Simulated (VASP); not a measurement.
# TaN (WC type) (P-6m2) in VASP: further runs

Runs on TaN (WC type). Level: PBE. Tasks: single point.

Everything below comes from runs of VASP 6.6.1. Logs are shortened: lines on timing, memory, paths and dates and some standing lists are left out, and cuts for length are marked.

## 1. The cell of the first run

The structure is hexagonal, space group P-6m2 (No. 187). The conventional cell has a = 2.378 Å, b = 2.378 Å, c = 2.454 Å, α = 90.00°, β = 90.00°, γ = 120.00°. Ta (site symmetry -6m2) has 6 N at 1.84 Å and 8 Ta at 2.38 to 2.45 Å within 2.5 Å. Within 2.5 Å of N (site symmetry -6m2) lie 6 Ta at 1.84 Å and 8 N at 2.38 to 2.45 Å.

## 2. Single point, PBE (6.01 Å³/atom)

INCAR

```
  PREC = Accurate
  ENCUT = 700
  EDIFF = 1E-6
  ISMEAR = -1
  SIGMA = 0.05
  LREAL = False
  LASPH = True
  NELM = 120
  ALGO = Normal
  ISIF = 2
  LWAVE = False
  LCHARG = False
  GGA = PE
  NBANDS = 16
  GGA_COMPAT = False
```

KPOINTS

```
Automatic mesh
0
Gamma
  15 15 13
```

POSCAR

```
TaN
1.0
    2.3775349360      0.0000000000      0.0000000000
   -1.1887674680      2.0590056529      0.0000000000
    0.0000000000      0.0000000000      2.4538890090
Ta N
1 1
Direct
    0.0000000000      0.0000000000      0.0000000000
    0.3333333333      0.6666666667      0.5000000000
```

Potentials or basis: VASP PAW PBE potentials, release 64 (Ta_sv_GW, N).

Started as:

```console
> cat potpaw_PBE.64/Ta_sv_GW/POTCAR potpaw_PBE.64/N/POTCAR > POTCAR
> mpirun -np 1 vasp_std > vasp.out
```

OUTCAR:

```text
PREC = Accurate
   ENCUT = 700
   EDIFF = 1E-6
   ISMEAR = -1
   LREAL = False
   LASPH = True
   NELM = 120
   ISIF = 2
   GGA = PE

 ion  position               nearest neighbor table
   1  0.000  0.000  0.000-   2 1.84   2 1.84   2 1.84   2 1.84   2 1.84   2 1.84
   2  0.333  0.667  0.500-   1 1.84   1 1.84   1 1.84   1 1.84   1 1.84   1 1.84

  LATTYP: Found a hexagonal cell.
 ALAT       =     2.3775349360
 C/A-ratio  =     1.0321148059

  Lattice vectors:

 A1 = (   2.3775349360,   0.0000000000,   0.0000000000)
 A2 = (  -1.1887674680,   2.0590056529,   0.0000000000)
 A3 = (   0.0000000000,   0.0000000000,   2.4538890090)

Analysis of symmetry for initial positions (statically):
=====================================================================
 Subroutine PRICEL returns:
 Original cell was already a primitive cell.

 Routine SETGRP: Setting up the symmetry group for a
 hexagonal supercell.

 Subroutine GETGRP returns: Found 12 space group operations
 (whereof 12 operations were pure point group operations)
 out of a pool of 24 trial point group operations.

The static configuration has the point symmetry D_3h.

Analysis of symmetry for dynamics (positions and initial velocities):
=====================================================================
 Subroutine PRICEL returns:
 Original cell was already a primitive cell.

 Routine SETGRP: Setting up the symmetry group for a
 hexagonal supercell.

 Subroutine GETGRP returns: Found 12 space group operations
 (whereof 12 operations were pure point group operations)
 out of a pool of 24 trial point group operations.

The dynamic configuration has the point symmetry D_3h.

 Subroutine INISYM returns: Found 12 space group operations
 (whereof 12 operations are pure point group operations),
 and found     1 'primitive' translations

----------------------------------------------------------------------------------------

                                     Primitive cell

  volume of cell :      12.0127

  direct lattice vectors                    reciprocal lattice vectors
     2.377534936  0.000000000  0.000000000     0.420603704  0.242835662  0.000000000
    -1.188767468  2.059005653  0.000000000     0.000000000  0.485671323  0.000000000
     0.000000000  0.000000000  2.453889009     0.000000000  0.000000000  0.407516394

  length of vectors
[... 80 lines left out ...]
   ENCUT  =  700.0 eV  51.45 Ry    7.17 a.u.   5.13  5.13  5.29*2*pi/ulx,y,z
   NELM   =    120;   NELMIN=  2; NELMDL= -5     # of ELM steps
   EDIFF  = 0.1E-05   stopping-criterion for ELM
   LREAL  =      F    real-space projection
   EDIFFG = 0.1E-04   stopping-criterion for IOM
   NSW    =      0    number of steps for IOM
   IBRION =     -1    ionic relax: 0-MD 1-quasi-New 2-CG
   NFREE  =      0    steps in history (QN), initial steepest desc. (CG)
   ISIF   =      2    stress and relaxation
   ISYM   =      2    0-nonsym 1-usesym 2-fastsym
   POTIM  = 0.5000    time-step for ionic-motion
   TEBEG  =    0.0;   TEEND  =   0.0 temperature during run
   PSTRESS=    0.0 pullay stress
   NELECT =      18.0000    total number of electrons
   NUPDOWN=      -1.0000    fix difference up-down
   EMIN   =  10.00;   EMAX   =-10.00  energy-range for DOS
   EFERMI =   0.00;   METHOD = LEGACY
   ISMEAR =    -1;   SIGMA  =   0.05  broadening in eV -4-tet -1-fermi 0-gaus
   EFERMI_NEDOS =   21; number of points for ismear=-14 and -15
   IALGO  =     38    algorithm
   IMIX   =      4    mixing-type and parameters
     AMIX     =   0.40;   BMIX     =  1.00
     AMIX_MAG =   1.60;   BMIX_MAG =  1.00
  volume/ion in A,a.u.               =       6.01        40.53
  Fermi-wavevector in a.u.,A,eV,Ry     =   1.873351  3.540121 47.748896  3.509445
  Thomas-Fermi vector in A             =   2.918526
   LORBIT       =      0    0 simple, 1 ext, 2 COOP (PROOUT), +10 PAW based schemes
   GGA     = PE    functional components
   LHFCALC =     F    Hartree Fock is set to
   AEXX    =    0.0000 exact exchange contribution
   IVDW    =     0    specifies the selected vdW correction
   LEPSILON=     F    determine dielectric tensor
   LRPA    =     F    only Hartree local field effects (RPA)
 non-spin polarized calculation
  energy-cutoff  :      700.00
  volume of cell :       12.01
 maximum number of plane-waves:       527
 NGX is ok and might be reduce to    24
   NGX = 11   NGY = 11   NGZ = 11

 number of electron      17.9999999 magnetization

 Free energy of the ion-electron system (eV)
  ---------------------------------------------------
  ext. energy  EPLUGINS =         0.00000000
  ---------------------------------------------------
  free energy    TOTEN  =       -12.01058953 eV

  energy without entropy =      -12.00870018  energy(sigma->0) =      -12.00964486

 E-fermi :  24.2943     XC(G=0): -17.4539

 val. band max:       24.2908416089   @ k =   0.4000   0.2000   0.0000
 cond. band min:      24.3167934016   @ k =   0.4000   0.2000   0.4615
 fundamental gap:      0.0259517927
 Fermi energy:        24.2942808356

 k-point     1 :       0.0000    0.0000    0.0000
  band No.  band energies     occupation
      1     -45.1410      2.00000
      2     -11.1965      2.00000
      3      -9.2318      2.00000
      4      -9.2318      2.00000
      5       1.1160      2.00000
      6      15.0110      2.00000
[... 433 lines left out ...]
      3     -12.4835      2.00000
      4      -9.7824      2.00000
      5       7.4419      2.00000
      6      12.0780      2.00000
[... 8 lines left out ...]
     15      45.5411      0.00000
     16      48.8405      0.00000

 [... further k-points ...]

------------------------ aborting loop because EDIFF is reached ----------------------------------------

  FORCE on cell =-STRESS in cart. coord.  units (eV):
  Direction    XX          YY          ZZ          XY          YZ          ZX
  --------------------------------------------------------------------------------------
  -------------------------------------------------------------------------------------
  Total       52.5341001     52.5341001     52.8118331      0.0000000      0.0000000      0.0000000
  in kB     7006.6837857   7006.6837853   7043.7261534      0.0000000      0.0000000      0.0000000
  external PRESSURE =    7019.0312414 kB  Pullay stress =       0.0000000 kB

 VOLUME and BASIS-vectors are now :
 -----------------------------------------------------------------------------
  energy-cutoff  :      700.00
  volume of cell :       12.01
      direct lattice vectors                 reciprocal lattice vectors
     2.377534936  0.000000000  0.000000000     0.420603704  0.242835662  0.000000000
    -1.188767468  2.059005653  0.000000000     0.000000000  0.485671323  0.000000000
     0.000000000  0.000000000  2.453889009     0.000000000  0.000000000  0.407516394

 POSITION                                       TOTAL-FORCE (eV/Angst)
 -----------------------------------------------------------------------------------
      0.00000      0.00000      0.00000         0.000000      0.000000      0.000000
     -0.00000      1.37267      1.22694        -0.000000      0.000000      0.000000
 -----------------------------------------------------------------------------------
    total drift:                                0.000000     -0.000000     -0.000000

  FREE ENERGIE OF THE ION-ELECTRON SYSTEM (eV)
  ---------------------------------------------------
  free  energy   TOTEN  =       -12.0105895303 eV

  energy  without entropy=      -12.0087001821  energy(sigma->0) =      -12.00964486
```

It took 77 s on 1 thread of AMD EPYC 7R43 (Zen 3), shared host; peak memory 0.17 GiB.

The run converged, but its numbers aren't listed here, since they failed a check.

Caveat: the cell stands under pressure; spin-orbit coupling is left out, which moves the levels of the heavy elements.

## 3. Single point, PBE

This run uses another cell than the first one, of 7.86 Å³/atom.

INCAR

```
SYSTEM = TaN
PREC = Accurate
ENCUT = 700
EDIFF = 1E-6
ISMEAR = -1
SIGMA = 0.05
LREAL = .False.
LASPH = .True.
NELM = 120
ALGO = Normal
ISIF = 2
LWAVE = .False.
LCHARG = .False.
GGA = PE
NBANDS = 16
GGA_COMPAT = .False.
```

KPOINTS

```
Automatic mesh
0
Gamma
  15 15 13
  0 0 0
```

POSCAR

```
TaN
1.0
    2.6249317878      0.0000000000      0.0000000000
   -1.3124658939      2.2732576114      0.0000000000
    0.0000000000      0.0000000000      2.6353754291
Ta N
1 1
Direct
    0.0000000000      0.0000000000      0.0000000000
    0.3333333333      0.6666666667      0.5000000000
```

Potentials or basis: VASP PAW PBE potentials, release 64 (Ta_sv_GW, N).

Started as:

```console
> cat potpaw_PBE.64/Ta_sv_GW/POTCAR potpaw_PBE.64/N/POTCAR > POTCAR
> mpirun -np 1 vasp_std > vasp.out
```

Run time: 26 s. Hardware: 1 thread of Intel Xeon Platinum 8488C (Sapphire Rapids), shared host; peak memory 0.21 GiB.

Results (log left out):

| Property | Result |
| --- | --- |
| Free energy | -21.7490 eV |
| Pressure | 223.5 GPa |
| Band gap on the k mesh | zero (bands 9 and 10 overlap by 0.88 eV) |

Stress tensor (GPa, compression positive):
```
223.13   0.00   0.00
  0.00 223.13   0.00
  0.00   0.00 224.19
```

Levels at points of the mesh, in eV from the Fermi level:
| k point | band 5 | band 6 | band 7 | band 8 | band 9 | band 10 | band 11 | band 12 | band 13 | band 14 |
| --- | --- | --- | --- | --- | --- | --- | --- | --- | --- | --- |
| (0.00, 0.00, 0.00) | -20.45 | -6.31 | -6.23 | -6.23 | -3.53 | 4.49 | 4.74 | 4.74 | 5.73 | 5.73 |

Caveat: the cell stands under pressure; spin-orbit coupling is left out, which moves the levels of the heavy elements.

## 4. Single point, PBE

This run uses another cell than the first one, of 6.99 Å³/atom.

INCAR

```
ALGO = Normal
EDIFF = 1E-6
ENCUT = 700
GGA = PE
GGA_COMPAT = F
ISIF = 2
ISMEAR = -1
LASPH = T
LCHARG = F
LREAL = F
LWAVE = F
NBANDS = 16
NELM = 120
PREC = Accurate
SIGMA = 0.05
```

KPOINTS

```
k-points
0
Gamma
  15 15 13
```

POSCAR

```
TaN
1.0
    2.5161187071      0.0000000000      0.0000000000
   -1.2580593535      2.1790227193      0.0000000000
    0.0000000000      0.0000000000      2.5495513361
Ta N
1 1
Direct
    0.0000000000      0.0000000000      0.0000000000
    0.3333333333      0.6666666667      0.5000000000
```

Started as:

```console
> cat potpaw_PBE.64/Ta_sv_GW/POTCAR potpaw_PBE.64/N/POTCAR > POTCAR
> mpirun -np 1 vasp_std > vasp.out
```

Wall time 29 s (1 thread of AMD EPYC 9R45 (Zen 5), shared host); peak memory 0.18 GiB.

It converged, with:

| Item | Value |
| --- | --- |
| Free energy | -18.4919 eV |
| Pressure | 385.7 GPa |
| Band gap on the k mesh | zero (bands 9 and 10 overlap by 1.79 eV) |

Stress tensor (GPa, compression positive):
```
385.11   0.00   0.00
  0.00 385.11   0.00
  0.00   0.00 386.87
```

Levels at points of the mesh, in eV from the Fermi level:
```tsv
k point	band 6	band 7	band 8	band 9	band 10	band 11	band 12	band 13
(0.00, 0.00, 0.00)	-7.52	-7.19	-7.19	-3.82	5.01	5.01	5.05	6.25
```

Caveat: the cell stands under pressure; spin-orbit coupling is left out, which moves the levels of the heavy elements.

## 5. Single point, PBE

This run uses another cell than the first one, of 9.61 Å³/atom.

INCAR

```
ALGO = Normal
EDIFF = 1E-6
ENCUT = 700
GGA = PE
GGA_COMPAT = False
ISIF = 2
ISMEAR = -1
LASPH = True
LCHARG = True
LELF = True
LREAL = False
LVHAR = True
LWAVE = False
NBANDS = 16
NELM = 120
PREC = Accurate
SIGMA = 0.05
```

KPOINTS is that of step 4.

POSCAR

```
TaN
1.0
    2.8194981666      0.0000000000      0.0000000000
   -1.4097490833      2.4417570382      0.0000000000
    0.0000000000      0.0000000000      2.7918049925
Ta N
1 1
Direct
    0.0000000000      0.0000000000      0.0000000000
    0.3333333333      0.6666666667      0.5000000000
```

Started as:

```console
> cat potpaw_PBE.64/Ta_sv_GW/POTCAR potpaw_PBE.64/N/POTCAR > POTCAR
> mpirun -np 1 vasp_std > vasp.out
```

Run time: 32 s. Hardware: 1 thread of Intel Xeon Platinum 8488C (Sapphire Rapids), shared host; peak memory 0.22 GiB.

It converged, with:

| Property | Result |
| --- | --- |
| Free energy | -24.5473 eV |
| Pressure | 57.0 GPa |
| Band gap on the k mesh | zero (bands 9 and 10 overlap by 0.53 eV) |

Stress tensor (GPa, compression positive):
```
56.92  0.00  0.00
 0.00 56.92  0.00
 0.00  0.00 57.16
```

Levels at points of the mesh, in eV from the Fermi level:
| k point | band 6 | band 7 | band 8 | band 9 | band 10 | band 11 | band 12 | band 13 |
| --- | --- | --- | --- | --- | --- | --- | --- | --- |
| (0.00, 0.00, 0.00) | -5.02 | -5.02 | -4.78 | -3.10 | 3.14 | 4.07 | 4.07 | 4.69 |

Caveat: the cell stands under pressure; spin-orbit coupling is left out, which moves the levels of the heavy elements.

## 6. The runs side by side

| cell | gap on the mesh (eV) | pressure (GPa) |
| --- | --- | --- |
| a = 2.625, b = 2.625, c = 2.635 Å, angles 90.0, 90.0, 120.0°, 2 atoms | none | 223.5 |
| a = 2.516, b = 2.516, c = 2.550 Å, angles 90.0, 90.0, 120.0°, 2 atoms | none | 385.7 |
| a = 2.819, b = 2.819, c = 2.792 Å, angles 90.0, 90.0, 120.0°, 2 atoms | none | 57.0 |

Alike in all rows: task single point; level PBE; potentials or basis VASP PAW PBE potentials, release 64 (Ta_sv_GW, N); no spin polarisation; k mesh 15 × 15 × 13; cutoff (eV) 700; smearing fermi-dirac 0.05 eV.

Caveats: the cell stands under pressure; spin-orbit coupling is left out, which moves the levels of the heavy elements.

Absolute energies hang on the potentials; compare differences alone.

The gap in the log of VASP goes by the Fermi energy; the results here count the filled bands.